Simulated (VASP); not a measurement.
# Na3TlTe2 (R3m) in VASP: relaxation of cell and atoms with PBE

Aim: the relaxation of cell and atoms of Na3TlTe2 with PBE.

Program: VASP 6.6.1. These are calculated values, not measurements. Logs are shortened: lines on timing, memory, paths and dates and some standing lists are left out, and cuts for length are marked.

## (1) The cell of the first run

It takes space group R3m (No. 160, trigonal). The conventional cell has a = 7.766 Å, b = 7.766 Å, c = 12.038 Å, α = 90.00°, β = 90.00°, γ = 120.00°. Within 3.9 Å of Na (site symmetry m) lie 3 Te at 2.99 to 3.22 Å and 1 Tl at 3.56 Å and 2 Na at 3.56 Å. Within 3.9 Å of Tl (site symmetry 3m) lie 1 Te at 2.94 Å and 3 Na at 3.56 Å. Within 3.9 Å of Te (site symmetry 3m) lie 1 Tl at 2.94 Å and 3 Na at 3.22 Å. Te (site symmetry 3m) has 6 Na at 2.99 to 3.06 Å within 3.9 Å.

The cell was generated, and may not be a known phase.

## (2) Relaxation of cell and atoms, PBE

The input, INCAR:

```
SYSTEM = Na3TlTe2
PREC     = Accurate       ! precision mode
ENCUT    = 600            ! plane-wave cutoff, eV
EDIFF    = 1E-7           ! SCF threshold, eV
ISMEAR   = 0              ! smearing method
SIGMA    = 0.02           ! smearing width, eV
LREAL    = .FALSE.        ! projectors in reciprocal space
LASPH    = .TRUE.         ! aspherical terms in the spheres
NELM     = 100            ! most SCF steps
ALGO     = Normal         ! electronic algorithm
ISIF     = 3              ! what is computed and relaxed
LWAVE    = .FALSE.        ! write WAVECAR
LCHARG   = .FALSE.        ! write CHGCAR
GGA      = PE             ! functional
IBRION   = 2              ! ionic algorithm
NSW      = 100            ! ionic steps
EDIFFG   = -0.01          ! ionic threshold
```

The input, KPOINTS:

```
Automatic mesh
0
G
  6 6 6
  0 0 0
```

The input, POSCAR:

```
Na3TlTe2
1.0
    3.8827532613      2.2417086406      4.0126066205
   -3.8827532613      2.2417086406      4.0126066205
    0.0000000000     -4.4834172812      4.0126066205
Na Tl Te
3 1 2
Direct
    0.3302449037      0.8712194995      0.3302449037
    0.3302449037      0.3302449037      0.8712194995
    0.8712194995      0.3302449037      0.3302449037
    0.7270191710      0.7270191710      0.7270191710
    0.9712166705      0.9712166705      0.9712166705
    0.3654420015      0.3654420015      0.3654420015
```

Potentials or basis: VASP PAW PBE potentials, release 64 (Na_pv, Tl_d, Te).

The run is started by

```
> cat potpaw_PBE.64/Na_pv/POTCAR potpaw_PBE.64/Tl_d/POTCAR potpaw_PBE.64/Te/POTCAR > POTCAR
> mpirun -np 1 vasp_std > vasp.out
```

OUTCAR:

```text
SYSTEM = Na3TlTe2
   PREC = Accurate
   ENCUT = 600
   EDIFF = 1E-7
   ISMEAR = 0
   LREAL = .FALSE.
   LASPH = .TRUE.
   NELM = 100
   ISIF = 3
   GGA = PE
   IBRION = 2
   NSW = 100
   EDIFFG = -0.01

 ion  position               nearest neighbor table
   1  0.330  0.871  0.330-   6 2.99   6 3.06   5 3.22
   2  0.330  0.330  0.871-   6 2.99   6 3.06   5 3.22
   3  0.871  0.330  0.330-   6 2.99   6 3.06   5 3.22
   4  0.727  0.727  0.727-   5 2.94
   5  0.971  0.971  0.971-   4 2.94   2 3.22   3 3.22   1 3.22
   6  0.365  0.365  0.365-   2 2.99   1 2.99   3 2.99   2 3.06   1 3.06   3 3.06

  LATTYP: Found a trigonal (rhomboedric) cell.
 ALAT       =     6.0168133101
 COS(alpha) =     0.1671313614

  Lattice vectors:

 A1 = (   3.8827532613,   2.2417086406,   4.0126066205)
 A2 = (  -3.8827532613,   2.2417086406,   4.0126066205)
 A3 = (   0.0000000000,  -4.4834172812,   4.0126066205)

Analysis of symmetry for initial positions (statically):
=====================================================================
 Subroutine PRICEL returns:
 Original cell was already a primitive cell.

 Routine SETGRP: Setting up the symmetry group for a
 trigonal (rhombohedral) supercell.

 Subroutine GETGRP returns: Found  6 space group operations
 (whereof  6 operations were pure point group operations)
 out of a pool of 12 trial point group operations.

The static configuration has the point symmetry C_3v.

Analysis of symmetry for dynamics (positions and initial velocities):
=====================================================================
 Subroutine PRICEL returns:
 Original cell was already a primitive cell.

 Routine SETGRP: Setting up the symmetry group for a
 trigonal (rhombohedral) supercell.

 Subroutine GETGRP returns: Found  6 space group operations
 (whereof  6 operations were pure point group operations)
 out of a pool of 12 trial point group operations.

The dynamic configuration has the point symmetry C_3v.

 Subroutine INISYM returns: Found  6 space group operations
 (whereof  6 operations are pure point group operations),
 and found     1 'primitive' translations

----------------------------------------------------------------------------------------

                                     Primitive cell

  volume of cell :     209.5544

  direct lattice vectors                    reciprocal lattice vectors
     3.882753261  2.241708641  4.012606620     0.128774600  0.074348050  0.083071521
    -3.882753261  2.241708641  4.012606620    -0.128774600  0.074348050  0.083071521
     0.000000000 -4.483417281  4.012606620     0.000000000 -0.148696101  0.083071521

  length of vectors
     6.016813310  6.016813310  6.016813310     0.170327355  0.170327355  0.170327355

  position of ions in fractional coordinates (direct lattice)
     0.330244904  0.871219500  0.330244904
     0.330244904  0.330244904  0.871219500
     0.871219500  0.330244904  0.330244904
     0.727019171  0.727019171  0.727019171
     0.971216670  0.971216670  0.971216670
     0.365442001  0.365442001  0.365442001

  ion indices of the primitive-cell ions
   primitive index   ion index
                 1           1
                 2           2
                 3           3
                 4           4
                 5           5
                 6           6

----------------------------------------------------------------------------------------

 KPOINTS: Automatic mesh

Automatic generation of k-mesh.
 Grid dimensions read from file:
 generate k-points for:    6    6    6

 Generating k-lattice:

  Cartesian coordinates                     Fractional coordinates (reciprocal lattice)
     0.021462433  0.012391342  0.013845253     0.166666667 -0.000000000  0.000000000
    -0.021462433  0.012391342  0.013845253    -0.000000000  0.166666667  0.000000000
     0.000000000 -0.024782683  0.013845253     0.000000000  0.000000000  0.166666667

  Length of vectors
     0.028387892  0.028387892  0.028387892

  Shift w.r.t. Gamma in fractional coordinates (k-lattice)
     0.000000000  0.000000000  0.000000000

 Subroutine IBZKPT returns following result:
 ===========================================

 Found     32 irreducible k-points:

 Following reciprocal coordinates:
            Coordinates               Weight
  0.000000  0.000000  0.000000      1.000000
  0.166667 -0.000000  0.000000      6.000000
  0.333333 -0.000000  0.000000      6.000000
  0.500000 -0.000000  0.000000      3.000000
  0.166667  0.166667  0.000000      6.000000
  0.333333  0.166667  0.000000     12.000000
[... 16 lines left out ...]
  0.500000  0.500000  0.166667      6.000000
 -0.333333  0.500000  0.166667     12.000000
 [... further k-points ...]
   k-points           NKPTS =     32   k-points in BZ     NKDIM =     32   number of bands    NBANDS=     27
   number of dos      NEDOS =    301   number of ions     NIONS =      6
   total plane-waves  NPLWV = 110592
   dimension x,y,z NGX =    48 NGY =   48 NGZ =   48
   dimension x,y,z NGXF=    96 NGYF=   96 NGZF=   96
   ions per type =               3   1   2
   NGX,Y,Z   is equivalent  to a cutoff of  13.26, 13.26, 13.26 a.u.
   NGXF,Y,Z  is equivalent  to a cutoff of  26.53, 26.53, 26.53 a.u.
 SYSTEM =  Na3TlTe2
   PREC   = accura    normal or accurate (medium, high low for compatibility)
   ISTART =      0    job   : 0-new  1-cont  2-samecut
   ICHARG =      2    charge: 1-file 2-atom 10-const
   ISPIN  =      1    spin polarized calculation?
   LNONCOLLINEAR =      F non collinear calculations
   LSORBIT =      F    spin-orbit coupling
   LASPH  =      T    aspherical Exc in radial PAW
   ENCUT  =  600.0 eV  44.10 Ry    6.64 a.u.  12.02 12.02 12.02*2*pi/ulx,y,z
   NELM   =    100;   NELMIN=  2; NELMDL= -5     # of ELM steps
   EDIFF  = 0.1E-06   stopping-criterion for ELM
   LREAL  =      F    real-space projection
   EDIFFG = -.1E-01   stopping-criterion for IOM
   NSW    =    100    number of steps for IOM
   IBRION =      2    ionic relax: 0-MD 1-quasi-New 2-CG
   NFREE  =      1    steps in history (QN), initial steepest desc. (CG)
   ISIF   =      3    stress and relaxation
   ISYM   =      2    0-nonsym 1-usesym 2-fastsym
   POTIM  = 0.5000    time-step for ionic-motion
   TEBEG  =    0.0;   TEEND  =   0.0 temperature during run
   PSTRESS=    0.0 pullay stress
   NELECT =      46.0000    total number of electrons
   NUPDOWN=      -1.0000    fix difference up-down
   EMIN   =  10.00;   EMAX   =-10.00  energy-range for DOS
   EFERMI =   0.00;   METHOD = LEGACY
   ISMEAR =     0;   SIGMA  =   0.02  broadening in eV -4-tet -1-fermi 0-gaus
   EFERMI_NEDOS =   21; number of points for ismear=-14 and -15
   IALGO  =     38    algorithm
   IMIX   =      4    mixing-type and parameters
     AMIX     =   0.40;   BMIX     =  1.00
     AMIX_MAG =   1.60;   BMIX_MAG =  1.00
  volume/ion in A,a.u.               =      34.93       235.69
  Fermi-wavevector in a.u.,A,eV,Ry     =   0.987556  1.866211 13.269318  0.975267
  Thomas-Fermi vector in A             =   2.119019
   LORBIT       =      0    0 simple, 1 ext, 2 COOP (PROOUT), +10 PAW based schemes
   GGA     = PE    functional components
   LHFCALC =     F    Hartree Fock is set to
   AEXX    =    0.0000 exact exchange contribution
   IVDW    =     0    specifies the selected vdW correction
   LEPSILON=     F    determine dielectric tensor
   LRPA    =     F    only Hartree local field effects (RPA)
 conjugate gradient relaxation of ions
 non-spin polarized calculation
 Gauss-broadening in eV      SIGMA  =   0.02
  energy-cutoff  :      600.00
  volume of cell :      209.55
 maximum number of plane-waves:      7030
   NGX = 25   NGY = 25   NGZ = 25

 number of electron      45.9999990 magnetization

 Free energy of the ion-electron system (eV)
  ---------------------------------------------------
  ext. energy  EPLUGINS =         0.00000000
  ---------------------------------------------------
  free energy    TOTEN  =       -16.08859233 eV

  energy without entropy =      -16.08859233  energy(sigma->0) =      -16.08859233

 E-fermi :   1.7009     XC(G=0):  -7.6575

 val. band max:        1.6076202219   @ k =   0.5000   0.5000   0.0000
 cond. band min:       3.1492012969   @ k =   0.3333   0.3333   0.0000
 fundamental gap:      1.5415810751
 Fermi energy:         1.7009175909

 k-point     1 :       0.0000    0.0000    0.0000
  band No.  band energies     occupation
      1     -21.9133      2.00000
      2     -21.9133      2.00000
      3     -21.9061      2.00000
      4     -21.9042      2.00000
      5     -21.8895      2.00000
      6     -21.8895      2.00000
[... 19 lines left out ...]
     26       4.8938      0.00000
     27       5.1612      0.00000

 k-point     2 :       0.1667   -0.0000    0.0000
  band No.  band energies     occupation
      1     -21.9132      2.00000
      2     -21.9130      2.00000
      3     -21.9056      2.00000
      4     -21.9044      2.00000
      5     -21.8899      2.00000
      6     -21.8895      2.00000
[... 19 lines left out ...]
     26       4.6512      0.00000
     27       5.6444      0.00000

 k-point     3 :       0.3333   -0.0000    0.0000
  band No.  band energies     occupation
      1     -21.9132      2.00000
      2     -21.9124      2.00000
      3     -21.9049      2.00000
      4     -21.9044      2.00000
      5     -21.8909      2.00000
      6     -21.8896      2.00000
[... 594 lines left out ...]
      1     -21.9135      2.00000
      2     -21.9125      2.00000
      3     -21.9046      2.00000
      4     -21.9045      2.00000
      5     -21.8907      2.00000
      6     -21.8892      2.00000
[... 19 lines left out ...]
     26       5.0743      0.00000
     27       6.2248      0.00000

 k-point    24 :      -0.3333    0.5000    0.1667
  band No.  band energies     occupation
      1     -21.9133      2.00000
      2     -21.9122      2.00000
      3     -21.9052      2.00000
      4     -21.9037      2.00000
      5     -21.8913      2.00000
      6     -21.8894      2.00000
[... 19 lines left out ...]
     26       4.6327      0.00000
     27       5.7606      0.00000

 [... further k-points ...]

------------------------ aborting loop because EDIFF is reached ----------------------------------------

  FORCE on cell =-STRESS in cart. coord.  units (eV):
  Direction    XX          YY          ZZ          XY          YZ          ZX
  --------------------------------------------------------------------------------------
  -------------------------------------------------------------------------------------
  Total        0.0048496      0.0048496      0.0285865      0.0000000      0.0000000      0.0000000
  in kB        0.0370782      0.0370782      0.2185617      0.0000000      0.0000000      0.0000000
  external PRESSURE =       0.0975727 kB  Pullay stress =       0.0000000 kB

 VOLUME and BASIS-vectors are now :
 -----------------------------------------------------------------------------
  energy-cutoff  :      600.00
  volume of cell :      209.55
      direct lattice vectors                 reciprocal lattice vectors
     3.882753261  2.241708641  4.012606620     0.128774600  0.074348050  0.083071521
    -3.882753261  2.241708641  4.012606620    -0.128774600  0.074348050  0.083071521
     0.000000000 -4.483417281  4.012606620     0.000000000 -0.148696101  0.083071521

 POSITION                                       TOTAL-FORCE (eV/Angst)
 -----------------------------------------------------------------------------------
     -2.10047      1.21271      6.14615        -0.000822      0.000475      0.003330
      0.00000     -2.42541      6.14615         0.000000     -0.000950      0.003330
      2.10047      1.21271      6.14615         0.000822      0.000475      0.003330
      0.00000      0.00000      8.75173         0.000000      0.000000     -0.002377
      0.00000      0.00000     11.69133         0.000000      0.000000     -0.004330
      0.00000      0.00000      4.39912         0.000000      0.000000     -0.003283
 -----------------------------------------------------------------------------------
    total drift:                               -0.000000     -0.000001      0.002341

  FREE ENERGIE OF THE ION-ELECTRON SYSTEM (eV)
  ---------------------------------------------------
  free  energy   TOTEN  =       -16.0885923328 eV

  energy  without entropy=      -16.0885923328  energy(sigma->0) =      -16.08859233

 reached required accuracy - stopping structural energy minimisation
```

Run time: 6.6 min. Hardware: 1 thread of Intel Xeon 8259CL, shared host; peak memory 0.44 GiB.

Results:

```
Free energy                  : -16.0886 eV
Pressure after relaxing      : 0.0 GPa
Largest force after relaxing : 0.004 eV/Å
Band gap on the k mesh       : 1.54 eV (least direct gap 1.55 eV)
```

Forces on the atoms (eV/Å):
```
Na  -0.001  0.000  0.003
Na   0.000 -0.001  0.003
Na   0.001  0.000  0.003
Tl   0.000  0.000 -0.002
Te   0.000  0.000 -0.004
Te   0.000  0.000 -0.003
```

Final structure:
```
Na Tl Te
1.0
     3.88275    2.24171    4.01261
    -3.88275    2.24171    4.01261
     0.00000   -4.48342    4.01261
Na Tl Te
3 1 2
Direct
  0.33024 0.87122 0.33025
  0.33024 0.33024 0.87122
  0.87122 0.33024 0.33025
  0.72702 0.72702 0.72702
  0.97122 0.97122 0.97122
  0.36544 0.36544 0.36544
```

Caveat: the relaxation stopped at its first step, so nothing moved; spin-orbit coupling is left out, which moves the levels of the heavy elements. A k mesh can miss the band edges.
